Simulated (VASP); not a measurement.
# Mo (Im-3m) in VASP: relaxation of cell and atoms with PBE

Aim: the relaxation of cell and atoms of Mo with PBE.

Program: VASP 6.6.1. These are calculated values, not measurements. Logs are shortened: lines on timing, memory, paths and dates and some standing lists are left out, and cuts for length are marked.

## (1) The cell of the first run

The structure is cubic, space group Im-3m (No. 229). Conventional cell: a = 3.163 Å, b = 3.163 Å, c = 3.163 Å, α = 90.00°, β = 90.00°, γ = 90.00°. Mo (site symmetry m-3m) has 14 Mo at 2.74 to 3.16 Å within 3.6 Å.

## (2) Relaxation of cell and atoms, PBE

The input, INCAR:

```
SYSTEM = Mo
PREC = Accurate ; ENCUT = 500
EDIFF = 1E-7 ; ISMEAR = 0
SIGMA = 0.1 ; LREAL = .FALSE.
LASPH = .TRUE. ; NELM = 120
ALGO = Normal ; ISIF = 3
LWAVE = .FALSE. ; LCHARG = .FALSE.
GGA = PE ; IBRION = 2
NSW = 100 ; EDIFFG = -0.002
GGA_COMPAT = .FALSE. ; NELMIN = 4
```

The input, KPOINTS:

```
Automatic mesh
0
G
  18 18 18
  0 0 0
```

The input, POSCAR:

```
Mo
1.0
   -1.5816435576      1.5816435576      1.5816435576
    1.5816435576     -1.5816435576      1.5816435576
    1.5816435576      1.5816435576     -1.5816435576
Mo
1
Direct
    0.0000000000      0.0000000000      0.0000000000
```

Potentials or basis: VASP PAW PBE potentials, release 64 (Mo_sv).

On the command line:

```sh
$ cat potpaw_PBE.64/Mo_sv/POTCAR > POTCAR
$ mpirun -np 1 vasp_std > vasp.out
```

OUTCAR:

```text
SYSTEM = Mo
   PREC = Accurate
   ENCUT = 500
   EDIFF = 1E-7
   ISMEAR = 0
   LREAL = .FALSE.
   LASPH = .TRUE.
   NELM = 120
   ISIF = 3
   GGA = PE
   IBRION = 2
   NSW = 100
   EDIFFG = -0.002
   NELMIN = 4

 ion  position               nearest neighbor table
   1  0.000  0.000  0.000-

  LATTYP: Found a body centered cubic cell.
 ALAT       =     3.1632871152

  Lattice vectors:

 A1 = (  -1.5816435576,   1.5816435576,   1.5816435576)
 A2 = (   1.5816435576,  -1.5816435576,   1.5816435576)
 A3 = (   1.5816435576,   1.5816435576,  -1.5816435576)

Analysis of symmetry for initial positions (statically):
=====================================================================
 Subroutine PRICEL returns:
 Original cell was already a primitive cell.

 Routine SETGRP: Setting up the symmetry group for a
 body centered cubic supercell.

 Subroutine GETGRP returns: Found 48 space group operations
 (whereof 48 operations were pure point group operations)
 out of a pool of 48 trial point group operations.

The static configuration has the point symmetry O_h .

Analysis of symmetry for dynamics (positions and initial velocities):
=====================================================================
 Subroutine PRICEL returns:
 Original cell was already a primitive cell.

 Routine SETGRP: Setting up the symmetry group for a
 body centered cubic supercell.

 Subroutine GETGRP returns: Found 48 space group operations
 (whereof 48 operations were pure point group operations)
 out of a pool of 48 trial point group operations.

The dynamic configuration has the point symmetry O_h .

 Subroutine INISYM returns: Found 48 space group operations
 (whereof 48 operations are pure point group operations),
 and found     1 'primitive' translations

----------------------------------------------------------------------------------------

                                     Primitive cell

  volume of cell :      15.8265

  direct lattice vectors                    reciprocal lattice vectors
    -1.581643558  1.581643558  1.581643558     0.000000000  0.316126853  0.316126853
     1.581643558 -1.581643558  1.581643558     0.316126853  0.000000000  0.316126853
     1.581643558  1.581643558 -1.581643558     0.316126853  0.316126853  0.000000000

  length of vectors
     2.739487001  2.739487001  2.739487001     0.447070883  0.447070883  0.447070883

  position of ions in fractional coordinates (direct lattice)
     0.000000000  0.000000000  0.000000000

  ion indices of the primitive-cell ions
   primitive index   ion index
                 1           1

----------------------------------------------------------------------------------------

 KPOINTS: Automatic mesh

Automatic generation of k-mesh.
 Grid dimensions read from file:
 generate k-points for:   18   18   18

 Generating k-lattice:

  Cartesian coordinates                     Fractional coordinates (reciprocal lattice)
     0.000000000  0.017562603  0.017562603     0.055555556  0.000000000  0.000000000
     0.017562603  0.000000000  0.017562603     0.000000000  0.055555556  0.000000000
     0.017562603  0.017562603  0.000000000     0.000000000  0.000000000  0.055555556

  Length of vectors
     0.024837271  0.024837271  0.024837271

  Shift w.r.t. Gamma in fractional coordinates (k-lattice)
     0.000000000  0.000000000  0.000000000

 Subroutine IBZKPT returns following result:
 ===========================================

 Found    195 irreducible k-points:

 Following reciprocal coordinates:
            Coordinates               Weight
  0.000000  0.000000  0.000000      1.000000
  0.055556  0.000000  0.000000     12.000000
  0.111111  0.000000  0.000000     12.000000
  0.166667  0.000000  0.000000     12.000000
  0.222222  0.000000  0.000000     12.000000
  0.277778  0.000000  0.000000     12.000000
[... 16 lines left out ...]
  0.333333  0.111111  0.000000     48.000000
  0.388889  0.111111  0.000000     48.000000
 [... further k-points ...]
   k-points           NKPTS =    195   k-points in BZ     NKDIM =    195   number of bands    NBANDS=     11
   number of dos      NEDOS =    301   number of ions     NIONS =      1
   total plane-waves  NPLWV =   8000
   dimension x,y,z NGX =    20 NGY =   20 NGZ =   20
   dimension x,y,z NGXF=    40 NGYF=   40 NGZF=   40
   ions per type =               1
   NGX,Y,Z   is equivalent  to a cutoff of  12.14, 12.14, 12.14 a.u.
   NGXF,Y,Z  is equivalent  to a cutoff of  24.27, 24.27, 24.27 a.u.
 SYSTEM =  Mo
   PREC   = accura    normal or accurate (medium, high low for compatibility)
   ISTART =      0    job   : 0-new  1-cont  2-samecut
   ICHARG =      2    charge: 1-file 2-atom 10-const
   ISPIN  =      1    spin polarized calculation?
   LNONCOLLINEAR =      F non collinear calculations
   LSORBIT =      F    spin-orbit coupling
   LASPH  =      T    aspherical Exc in radial PAW
   ENCUT  =  500.0 eV  36.75 Ry    6.06 a.u.   4.99  4.99  4.99*2*pi/ulx,y,z
   NELM   =    120;   NELMIN=  4; NELMDL= -5     # of ELM steps
   EDIFF  = 0.1E-06   stopping-criterion for ELM
   LREAL  =      F    real-space projection
   EDIFFG = -.2E-02   stopping-criterion for IOM
   NSW    =    100    number of steps for IOM
   IBRION =      2    ionic relax: 0-MD 1-quasi-New 2-CG
   NFREE  =      1    steps in history (QN), initial steepest desc. (CG)
   ISIF   =      3    stress and relaxation
   ISYM   =      2    0-nonsym 1-usesym 2-fastsym
   POTIM  = 0.5000    time-step for ionic-motion
   TEBEG  =    0.0;   TEEND  =   0.0 temperature during run
   PSTRESS=    0.0 pullay stress
   NELECT =      14.0000    total number of electrons
   NUPDOWN=      -1.0000    fix difference up-down
   EMIN   =  10.00;   EMAX   =-10.00  energy-range for DOS
   EFERMI =   0.00;   METHOD = LEGACY
   ISMEAR =     0;   SIGMA  =   0.10  broadening in eV -4-tet -1-fermi 0-gaus
   EFERMI_NEDOS =   21; number of points for ismear=-14 and -15
   IALGO  =     38    algorithm
   IMIX   =      4    mixing-type and parameters
     AMIX     =   0.40;   BMIX     =  1.00
     AMIX_MAG =   1.60;   BMIX_MAG =  1.00
  volume/ion in A,a.u.               =      15.83       106.80
  Fermi-wavevector in a.u.,A,eV,Ry     =   1.571528  2.969758 33.602328  2.469701
  Thomas-Fermi vector in A             =   2.673099
   LORBIT       =      0    0 simple, 1 ext, 2 COOP (PROOUT), +10 PAW based schemes
   GGA     = PE    functional components
   LHFCALC =     F    Hartree Fock is set to
   AEXX    =    0.0000 exact exchange contribution
   IVDW    =     0    specifies the selected vdW correction
   LEPSILON=     F    determine dielectric tensor
   LRPA    =     F    only Hartree local field effects (RPA)
 conjugate gradient relaxation of ions
 non-spin polarized calculation
 Gauss-broadening in eV      SIGMA  =   0.10
  energy-cutoff  :      500.00
  volume of cell :       15.83
 maximum number of plane-waves:       418
   NGX =  9   NGY =  9   NGZ =  9

--------------------------------------- Ionic step        1  -------------------------------------------

 number of electron      14.0000004 magnetization

 Free energy of the ion-electron system (eV)
  ---------------------------------------------------
  ext. energy  EPLUGINS =         0.00000000
  ---------------------------------------------------
  free energy    TOTEN  =       -10.93500417 eV

  energy without entropy =      -10.93231831  energy(sigma->0) =      -10.93366124

------------------------ aborting loop because EDIFF is reached ----------------------------------------

  FORCE on cell =-STRESS in cart. coord.  units (eV):
  Direction    XX          YY          ZZ          XY          YZ          ZX
  --------------------------------------------------------------------------------------
  -------------------------------------------------------------------------------------
  Total       -0.0173721     -0.0173721     -0.0173721     -0.0000000      0.0000000      0.0000000
  in kB       -1.7586400     -1.7586400     -1.7586400     -0.0000000      0.0000000      0.0000000
  external PRESSURE =      -1.7586400 kB  Pullay stress =       0.0000000 kB
[... 55 lines left out ...]
  energy  without entropy=      -10.9323138706  energy(sigma->0) =      -10.93364115

--------------------------------------- Ionic step        3  -------------------------------------------

 number of electron      14.0000004 magnetization

 Free energy of the ion-electron system (eV)
  ---------------------------------------------------
  ext. energy  EPLUGINS =         0.00000000
  ---------------------------------------------------
  free energy    TOTEN  =       -10.93501045 eV

  energy without entropy =      -10.93233340  energy(sigma->0) =      -10.93367192

 E-fermi :  12.4234     XC(G=0): -13.3247

 val. band max:       12.4016172263   @ k =   0.3889   0.1111   0.0000
 cond. band min:      12.4277646266   @ k =  -0.3889   0.4444   0.2778
 fundamental gap:      0.0261474003
 Fermi energy:        12.4234105015

 k-point     1 :       0.0000    0.0000    0.0000
  band No.  band energies     occupation
      1     -48.8732      2.00000
      2     -22.1661      2.00000
      3     -22.1661      2.00000
      4     -22.1661      2.00000
      5       5.2093      2.00000
      6      11.0647      2.00000
      7      11.0647      2.00000
      8      11.0647      2.00000
      9      14.0473      0.00000
     10      14.0473      0.00000
     11      27.2204      0.00000
[... 309 lines left out ...]
 k-point    24 :       0.3889    0.1111    0.0000
  band No.  band energies     occupation
      1     -48.6208      2.00000
      2     -23.4314      2.00000
      3     -22.6343      2.00000
      4     -22.2353      2.00000
      5       7.5590      2.00000
      6       9.2139      2.00000
      7      12.4016      1.24207
      8      13.9469      0.00000
      9      15.0617      0.00000
     10      17.7108      0.00000
     11      23.9630      0.00000

 [... further k-points ...]

------------------------ aborting loop because EDIFF is reached ----------------------------------------

  FORCE on cell =-STRESS in cart. coord.  units (eV):
  Direction    XX          YY          ZZ          XY          YZ          ZX
  --------------------------------------------------------------------------------------
  -------------------------------------------------------------------------------------
  Total        0.0009767      0.0009767      0.0009767      0.0000000      0.0000000      0.0000000
  in kB        0.0989425      0.0989425      0.0989425      0.0000000      0.0000000      0.0000000
  external PRESSURE =       0.0989425 kB  Pullay stress =       0.0000000 kB
[... 16 lines left out ...]
  FREE ENERGIE OF THE ION-ELECTRON SYSTEM (eV)
  ---------------------------------------------------
  free  energy   TOTEN  =       -10.9350104490 eV

  energy  without entropy=      -10.9323333970  energy(sigma->0) =      -10.93367192

 reached required accuracy - stopping structural energy minimisation
```

It took 74 s on 1 thread of Intel Xeon 8481C, shared host; peak memory 0.15 GiB.

What came out:

```
Free energy                           : -10.9350 eV
Relaxed volume                        : 15.82 Å³/atom
Relaxed cell                          : a = 2.739 Å, b = 2.739 Å, c = 2.739 Å, α = 109.47°, β = 109.47°, γ = 109.47°
Space group after relaxing (to 0.1 Å) : Im-3m (No. 229)
Energy gained by relaxing             : 0.0 meV/atom
Ionic steps                           : 3
Pressure after relaxing               : 0.0 GPa
Band gap on the k mesh                : zero (bands 7 and 8 overlap by 5.26 eV)
```

Final structure:
```cif
data_structure
_symmetry_space_group_name_H-M 'P 1'
_symmetry_Int_Tables_number 1
_cell_length_a 2.7388
_cell_length_b 2.7388
_cell_length_c 2.7388
_cell_angle_alpha 109.471
_cell_angle_beta 109.471
_cell_angle_gamma 109.471
_cell_volume 15.82
loop_
_atom_site_label
_atom_site_type_symbol
_atom_site_fract_x
_atom_site_fract_y
_atom_site_fract_z
_atom_site_occupancy
Mo1 Mo 0.00000 0.00000 0.00000 1
```

The gap in the log of VASP goes by the Fermi energy; the results here count the filled bands.